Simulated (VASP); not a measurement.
# Fe (Pm-3m) in VASP: notebook

Runs on Fe. Level: PBEsol. Tasks: single point.

All numbers are computed with VASP 6.6.1; they aren't measurements. Logs are shortened: lines on timing, memory, paths and dates and some standing lists are left out, and cuts for length are marked.

## 1. The cell of the first run

The structure is cubic, space group Pm-3m (No. 221). The conventional cell has a = 2.206 Å, b = 2.206 Å, c = 2.206 Å, α = 90.00°, β = 90.00°, γ = 90.00°. Fe (site symmetry m-3m) has 6 Fe at 2.21 Å within 2.9 Å.

## 2. Single point, PBEsol (volume scaled by 0.96)

Contents of INCAR:

```
SYSTEM = Fe
PREC     = Accurate       ! precision mode
ENCUT    = 520            ! plane-wave cutoff, eV
EDIFF    = 1E-7           ! SCF threshold, eV
ISMEAR   = -1             ! smearing method
SIGMA    = 0.1            ! smearing width, eV
LREAL    = .False.        ! projectors in reciprocal space
LASPH    = .True.         ! aspherical terms in the spheres
NELM     = 80             ! most SCF steps
ALGO     = Normal         ! electronic algorithm
ISIF     = 2              ! what is computed and relaxed
LWAVE    = .False.        ! write WAVECAR
LCHARG   = .False.        ! write CHGCAR
GGA      = PS             ! functional
NBANDS   = 10             ! bands
```

Contents of KPOINTS:

```
Automatic mesh
0
Gamma
  16 16 16
  0 0 0
```

Contents of POSCAR:

```
Fe
1.0
    2.2064458535      0.0000000000      0.0000000000
    0.0000000000      2.2064458535      0.0000000000
    0.0000000000      0.0000000000      2.2064458535
Fe
1
Direct
    0.0000000000      0.0000000000      0.0000000000
```

Potentials or basis: VASP PAW PBE potentials, release 64 (Fe).

Run with:

```
$ cat potpaw_PBE.64/Fe/POTCAR > POTCAR
$ mpirun -np 1 vasp_std > vasp.out
```

OUTCAR:

```text
SYSTEM = Fe
   PREC = Accurate
   ENCUT = 520
   EDIFF = 1E-7
   ISMEAR = -1
   LREAL = .False.
   LASPH = .True.
   NELM = 80
   ISIF = 2
   GGA = PS

 ion  position               nearest neighbor table
   1  0.000  0.000  0.000-

  LATTYP: Found a simple cubic cell.
 ALAT       =     2.2064458535

  Lattice vectors:

 A1 = (   2.2064458535,   0.0000000000,   0.0000000000)
 A2 = (   0.0000000000,   2.2064458535,   0.0000000000)
 A3 = (   0.0000000000,   0.0000000000,   2.2064458535)

Analysis of symmetry for initial positions (statically):
=====================================================================
 Subroutine PRICEL returns:
 Original cell was already a primitive cell.

 Routine SETGRP: Setting up the symmetry group for a
 simple cubic supercell.

 Subroutine GETGRP returns: Found 48 space group operations
 (whereof 48 operations were pure point group operations)
 out of a pool of 48 trial point group operations.

The static configuration has the point symmetry O_h .

Analysis of symmetry for dynamics (positions and initial velocities):
=====================================================================
 Subroutine PRICEL returns:
 Original cell was already a primitive cell.

 Routine SETGRP: Setting up the symmetry group for a
 simple cubic supercell.

 Subroutine GETGRP returns: Found 48 space group operations
 (whereof 48 operations were pure point group operations)
 out of a pool of 48 trial point group operations.

The dynamic configuration has the point symmetry O_h .

 Subroutine INISYM returns: Found 48 space group operations
 (whereof 48 operations are pure point group operations),
 and found     1 'primitive' translations

----------------------------------------------------------------------------------------

                                     Primitive cell

  volume of cell :      10.7419

  direct lattice vectors                    reciprocal lattice vectors
     2.206445853  0.000000000  0.000000000     0.453217557  0.000000000  0.000000000
     0.000000000  2.206445853  0.000000000     0.000000000  0.453217557  0.000000000
     0.000000000  0.000000000  2.206445853     0.000000000  0.000000000  0.453217557

  length of vectors
     2.206445853  2.206445853  2.206445853     0.453217557  0.453217557  0.453217557

  position of ions in fractional coordinates (direct lattice)
     0.000000000  0.000000000  0.000000000

  ion indices of the primitive-cell ions
   primitive index   ion index
[... 71 lines left out ...]
   ENCUT  =  520.0 eV  38.22 Ry    6.18 a.u.   4.10  4.10  4.10*2*pi/ulx,y,z
   NELM   =     80;   NELMIN=  2; NELMDL= -5     # of ELM steps
   EDIFF  = 0.1E-06   stopping-criterion for ELM
   LREAL  =      F    real-space projection
   EDIFFG = 0.1E-05   stopping-criterion for IOM
   NSW    =      0    number of steps for IOM
   IBRION =     -1    ionic relax: 0-MD 1-quasi-New 2-CG
   NFREE  =      0    steps in history (QN), initial steepest desc. (CG)
   ISIF   =      2    stress and relaxation
   ISYM   =      2    0-nonsym 1-usesym 2-fastsym
   POTIM  = 0.5000    time-step for ionic-motion
   TEBEG  =    0.0;   TEEND  =   0.0 temperature during run
   PSTRESS=    0.0 pullay stress
   NELECT =       8.0000    total number of electrons
   NUPDOWN=      -1.0000    fix difference up-down
   EMIN   =  10.00;   EMAX   =-10.00  energy-range for DOS
   EFERMI =   0.00;   METHOD = LEGACY
   ISMEAR =    -1;   SIGMA  =   0.10  broadening in eV -4-tet -1-fermi 0-gaus
   EFERMI_NEDOS =   21; number of points for ismear=-14 and -15
   IALGO  =     38    algorithm
   IMIX   =      4    mixing-type and parameters
     AMIX     =   0.40;   BMIX     =  1.00
     AMIX_MAG =   1.60;   BMIX_MAG =  1.00
  volume/ion in A,a.u.               =      10.74        72.49
  Fermi-wavevector in a.u.,A,eV,Ry     =   1.483924  2.804209 29.960428  2.202029
  Thomas-Fermi vector in A             =   2.597525
   LORBIT       =      0    0 simple, 1 ext, 2 COOP (PROOUT), +10 PAW based schemes
   GGA     = PS    functional components
   LHFCALC =     F    Hartree Fock is set to
   AEXX    =    0.0000 exact exchange contribution
   IVDW    =     0    specifies the selected vdW correction
   LEPSILON=     F    determine dielectric tensor
   LRPA    =     F    only Hartree local field effects (RPA)
 non-spin polarized calculation
  energy-cutoff  :      520.00
  volume of cell :       10.74
 maximum number of plane-waves:       304
   NGX =  9   NGY =  9   NGZ =  9

 number of electron       7.9999981 magnetization

 Free energy of the ion-electron system (eV)
  ---------------------------------------------------
  ext. energy  EPLUGINS =         0.00000000
  ---------------------------------------------------
  free energy    TOTEN  =        -7.89138377 eV

  energy without entropy =       -7.82387263  energy(sigma->0) =       -7.85762820

 E-fermi :   6.5217     XC(G=0): -13.5255

 val. band max:        6.5108989302   @ k =   0.2500   0.2500   0.1250
 cond. band min:       6.5621705446   @ k =   0.3125   0.3125   0.0625
 fundamental gap:      0.0512716144
 Fermi energy:         6.5216605226

 k-point     1 :       0.0000    0.0000    0.0000
  band No.  band energies     occupation
      1      -2.2958      2.00000
      2       2.2718      2.00000
      3       2.2718      2.00000
      4       7.6199      0.00003
      5       7.6199      0.00003
      6       7.6199      0.00003
      7      28.2572      0.00000
      8      28.2572      0.00000
      9      28.2572      0.00000
     10      32.6023      0.00000
[... 287 lines left out ...]
 k-point    24 :       0.5000    0.1250    0.0000
  band No.  band energies     occupation
      1       2.7159      2.00000
      2       3.4144      2.00000
      3       3.7215      2.00000
      4       5.8688      1.99708
      5       7.3892      0.00034
      6       7.5307      0.00008
      7      12.9093      0.00000
      8      29.2296      0.00000
      9      33.4088      0.00000
     10      34.1409      0.00000

 [... further k-points ...]
[... 5 lines left out ...]
  --------------------------------------------------------------------------------------
  -------------------------------------------------------------------------------------
  Total        0.6364020      0.6364020      0.6364020      0.0000000      0.0000000     -0.0000000
  in kB       94.9209916     94.9209916     94.9209916      0.0000000      0.0000000     -0.0000000
  external PRESSURE =      94.9209916 kB  Pullay stress =       0.0000000 kB

 VOLUME and BASIS-vectors are now :
 -----------------------------------------------------------------------------
  energy-cutoff  :      520.00
  volume of cell :       10.74
      direct lattice vectors                 reciprocal lattice vectors
     2.206445853  0.000000000  0.000000000     0.453217557  0.000000000  0.000000000
     0.000000000  2.206445853  0.000000000     0.000000000  0.453217557  0.000000000
     0.000000000  0.000000000  2.206445853     0.000000000  0.000000000  0.453217557

 POSITION                                       TOTAL-FORCE (eV/Angst)
 -----------------------------------------------------------------------------------
      0.00000      0.00000      0.00000         0.000000      0.000000      0.000000
 -----------------------------------------------------------------------------------
    total drift:                               -0.000000     -0.000000      0.000000

  FREE ENERGIE OF THE ION-ELECTRON SYSTEM (eV)
  ---------------------------------------------------
  free  energy   TOTEN  =        -7.8913837719 eV

  energy  without entropy=       -7.8238726272  energy(sigma->0) =       -7.85762820
```

Wall time 5.3 s (1 thread of Intel Xeon 6975P-C, shared host); peak memory 0.12 GiB.

What came out:

```
Free energy            : -7.8914 eV
Pressure               : 9.5 GPa
Band gap on the k mesh : zero (band 4 reaches 8.95 eV, above the bottom of band 5 at 5.77 eV)
```

Levels at points of the mesh, in eV from the Fermi level:
```
           k point  band 2  band 3  band 4  band 5  band 6  band 7
(0.00, 0.00, 0.00)   -4.25   -4.25    1.10    1.10    1.10   21.74
(0.50, 0.00, 0.00)   -3.53   -1.41   -0.71   -0.71    1.26    6.37
(0.50, 0.50, 0.00)   -2.83   -0.32   -0.32    2.33    6.15    6.15
(0.50, 0.50, 0.50)   -3.94   -3.94    2.42    2.42   13.03   14.60
```

Caveat: the cell differs from its parent crystal (volume scaled by 0.96); the PAW data sets were made with another functional, which shifts forces and pressure a little; the run has no spin polarisation. Spin polarisation is off, so any magnetic state and its effect on volume and gap are missing.

## 3. Single point, PBEsol

This run uses another cell than the first one, of 11.19 Å³/atom, 1.042 times its volume.

Contents of INCAR:

```
SYSTEM = Fe
ALGO     = Normal         ! electronic algorithm
EDIFF    = 1E-6           ! SCF threshold, eV
ENCUT    = 520            ! plane-wave cutoff, eV
GGA      = PS             ! functional
ISIF     = 2              ! what is computed and relaxed
ISMEAR   = -1             ! smearing method
LASPH    = .TRUE.         ! aspherical terms in the spheres
LCHARG   = .TRUE.         ! write CHGCAR
LELF     = .TRUE.         ! ELF
LREAL    = .FALSE.        ! projectors in reciprocal space
LVHAR    = .TRUE.       
LWAVE    = .FALSE.        ! write WAVECAR
NBANDS   = 10             ! bands
NELM     = 60             ! most SCF steps
PREC     = Accurate       ! precision mode
SIGMA    = 0.1            ! smearing width, eV
```

Contents of KPOINTS:

```
k-points
0
G
  16 16 16
  0 0 0
```

Contents of POSCAR:

```
Fe
1.0
    2.2366748955      0.0000000000      0.0000000000
    0.0000000000      2.2366748955      0.0000000000
    0.0000000000      0.0000000000      2.2366748955
Fe
1
Direct
    0.0000000000      0.0000000000      0.0000000000
```

Potentials or basis: VASP PAW PBE potentials, release 64 (Fe).

Run with:

```
$ cat potpaw_PBE.64/Fe/POTCAR > POTCAR
$ mpirun -np 1 vasp_std > vasp.out
```

OUTCAR:

```text
SYSTEM = Fe
   EDIFF = 1E-6
   ENCUT = 520
   GGA = PS
   ISIF = 2
   ISMEAR = -1
   LASPH = .TRUE.
   LREAL = .FALSE.
   NELM = 60
   PREC = Accurate

 ion  position               nearest neighbor table
   1  0.000  0.000  0.000-

  LATTYP: Found a simple cubic cell.
 ALAT       =     2.2366748955

  Lattice vectors:

 A1 = (   2.2366748955,   0.0000000000,   0.0000000000)
 A2 = (   0.0000000000,   2.2366748955,   0.0000000000)
 A3 = (   0.0000000000,   0.0000000000,   2.2366748955)

Analysis of symmetry for initial positions (statically):
=====================================================================
 Subroutine PRICEL returns:
 Original cell was already a primitive cell.

 Routine SETGRP: Setting up the symmetry group for a
 simple cubic supercell.

 Subroutine GETGRP returns: Found 48 space group operations
 (whereof 48 operations were pure point group operations)
 out of a pool of 48 trial point group operations.

The static configuration has the point symmetry O_h .

Analysis of symmetry for dynamics (positions and initial velocities):
=====================================================================
 Subroutine PRICEL returns:
 Original cell was already a primitive cell.

 Routine SETGRP: Setting up the symmetry group for a
 simple cubic supercell.

 Subroutine GETGRP returns: Found 48 space group operations
 (whereof 48 operations were pure point group operations)
 out of a pool of 48 trial point group operations.

The dynamic configuration has the point symmetry O_h .

 Subroutine INISYM returns: Found 48 space group operations
 (whereof 48 operations are pure point group operations),
 and found     1 'primitive' translations

----------------------------------------------------------------------------------------

                                     Primitive cell

[... 104 lines left out ...]
   EFERMI_NEDOS =   21; number of points for ismear=-14 and -15
   IALGO  =     38    algorithm
   IMIX   =      4    mixing-type and parameters
     AMIX     =   0.40;   BMIX     =  1.00
     AMIX_MAG =   1.60;   BMIX_MAG =  1.00
  volume/ion in A,a.u.               =      11.19        75.51
  Fermi-wavevector in a.u.,A,eV,Ry     =   1.463868  2.766310 29.156060  2.142910
  Thomas-Fermi vector in A             =   2.579912
   LORBIT       =      0    0 simple, 1 ext, 2 COOP (PROOUT), +10 PAW based schemes
   GGA     = PS    functional components
   LHFCALC =     F    Hartree Fock is set to
   AEXX    =    0.0000 exact exchange contribution
   IVDW    =     0    specifies the selected vdW correction
   LEPSILON=     F    determine dielectric tensor
   LRPA    =     F    only Hartree local field effects (RPA)
 non-spin polarized calculation
  energy-cutoff  :      520.00
  volume of cell :       11.19
 maximum number of plane-waves:       320
 NGX is ok and might be reduce to    18
   NGX =  9   NGY =  9   NGZ =  9

 number of electron       8.0000011 magnetization

 Free energy of the ion-electron system (eV)
  ---------------------------------------------------
  ext. energy  EPLUGINS =         0.00000000
  ---------------------------------------------------
  free energy    TOTEN  =        -7.90312812 eV

  energy without entropy =       -7.83114696  energy(sigma->0) =       -7.86713754

 E-fermi :   6.0655     XC(G=0): -13.2946

 val. band max:        6.0611241102   @ k =   0.2500   0.2500   0.1250
 cond. band min:       6.1050349247   @ k =   0.4375   0.2500   0.1875
 fundamental gap:      0.0439108145
 Fermi energy:         6.0654595560

 k-point     1 :       0.0000    0.0000    0.0000
  band No.  band energies     occupation
      1      -2.5034      2.00000
      2       2.0497      2.00000
      3       2.0497      2.00000
      4       7.1015      0.00006
      5       7.1015      0.00006
      6       7.1015      0.00006
      7      27.2589      0.00000
      8      27.2589      0.00000
      9      27.2589      0.00000
     10      31.4837      0.00000
[... 287 lines left out ...]
 k-point    24 :       0.5000    0.1250    0.0000
  band No.  band energies     occupation
      1       2.4056      2.00000
      2       3.1163      2.00000
      3       3.4248      2.00000
      4       5.4568      1.99547
      5       6.9158      0.00041
      6       7.0175      0.00015
      7      12.1404      0.00000
      8      28.3365      0.00000
      9      32.1350      0.00000
     10      33.1111      0.00000

 [... further k-points ...]
[... 5 lines left out ...]
  --------------------------------------------------------------------------------------
  -------------------------------------------------------------------------------------
  Total       -0.0511233     -0.0511233     -0.0511233      0.0000000      0.0000000     -0.0000000
  in kB       -7.3201614     -7.3201614     -7.3201614      0.0000000      0.0000000     -0.0000000
  external PRESSURE =      -7.3201614 kB  Pullay stress =       0.0000000 kB

 VOLUME and BASIS-vectors are now :
 -----------------------------------------------------------------------------
  energy-cutoff  :      520.00
  volume of cell :       11.19
      direct lattice vectors                 reciprocal lattice vectors
     2.236674896  0.000000000  0.000000000     0.447092245  0.000000000  0.000000000
     0.000000000  2.236674896  0.000000000     0.000000000  0.447092245  0.000000000
     0.000000000  0.000000000  2.236674896     0.000000000  0.000000000  0.447092245

 POSITION                                       TOTAL-FORCE (eV/Angst)
 -----------------------------------------------------------------------------------
      0.00000      0.00000      0.00000         0.000000      0.000000      0.000000
 -----------------------------------------------------------------------------------
    total drift:                                0.000000      0.000000      0.000000

  FREE ENERGIE OF THE ION-ELECTRON SYSTEM (eV)
  ---------------------------------------------------
  free  energy   TOTEN  =        -7.9031281239 eV

  energy  without entropy=       -7.8311469560  energy(sigma->0) =       -7.86713754
```

stdout:

```text
POSCAR found type information on POSCAR Fe
 POSCAR found :  1 types and       1 ions
 scaLAPACK will be used
 -----------------------------------------------------------------------------
|                                                                             |
|                                                                             |
|     You enforced a specific xc type in the INCAR file but a different       |
|     I HOPE YOU KNOW WHAT YOU ARE DOING!                                     |
|                                                                             |
 -----------------------------------------------------------------------------

 LDA part: xc-table for (Slater+PW92), standard interpolation
 POSCAR, INCAR and KPOINTS ok, starting setup
 FFT: planning ... GRIDC
 FFT: planning ... GRID_SOFT
 FFT: planning ... GRID
 WAVECAR not read
 entering main loop
```

Run time: 9.9 s. Hardware: 1 thread of Intel Xeon 6975P-C, shared host; peak memory 0.13 GiB.

What came out:

| Item | Value |
| --- | --- |
| Free energy | -7.9031 eV |
| Pressure | -0.7 GPa |
| Band gap on the k mesh | zero (band 4 reaches 8.35 eV, above the bottom of band 5 at 5.36 eV) |

Caveat: the PAW data sets were made with another functional, which shifts forces and pressure a little; the run has no spin polarisation.

## 4. Single point, PBEsol (volume scaled by 1.04)

Contents of INCAR:

```
PREC = Accurate ; ENCUT = 520
EDIFF = 1E-7 ; ISMEAR = -1
SIGMA = 0.1 ; LREAL = F
LASPH = T ; NELM = 100
ALGO = Normal ; ISIF = 2
LWAVE = F ; LCHARG = F
GGA = PS ; NBANDS = 10
```

Contents of KPOINTS:

```
regular mesh
0
Gamma
  16 16 16
```

Contents of POSCAR:

```
Fe
1.0
    2.2661082037      0.0000000000      0.0000000000
    0.0000000000      2.2661082037      0.0000000000
    0.0000000000      0.0000000000      2.2661082037
Fe
1
Direct
    0.0000000000      0.0000000000      0.0000000000
```

Run with:

```
$ cat potpaw_PBE.64/Fe/POTCAR > POTCAR
$ mpirun -np 1 vasp_std > vasp.out
```

Wall time 12 s (1 thread of Intel Xeon 6975P-C, shared host); peak memory 0.13 GiB.

It converged, with:

* Free energy: -7.8892 eV
* Pressure: -8.9 GPa
* Band gap on the k mesh: zero (band 4 reaches 7.81 eV, above the bottom of band 5 at 4.98 eV)

Levels at points of the mesh, in eV from the Fermi level:
| k point | band 2 | band 3 | band 4 | band 5 | band 6 | band 7 |
| --- | --- | --- | --- | --- | --- | --- |
| (0.00, 0.00, 0.00) | -3.80 | -3.80 | 0.98 | 0.98 | 0.98 | 20.68 |
| (0.50, 0.00, 0.00) | -3.16 | -1.24 | -0.62 | -0.62 | 1.12 | 5.76 |
| (0.50, 0.50, 0.00) | -2.57 | -0.28 | -0.28 | 2.08 | 5.80 | 5.80 |
| (0.50, 0.50, 0.50) | -3.48 | -3.48 | 2.16 | 2.16 | 12.92 | 13.58 |

Caveat: the cell differs from its parent crystal (volume scaled by 1.04); the PAW data sets were made with another functional, which shifts forces and pressure a little; the run has no spin polarisation. Spin polarisation is off, so any magnetic state and its effect on volume and gap are missing.

(Continued in part 2 of 2.)
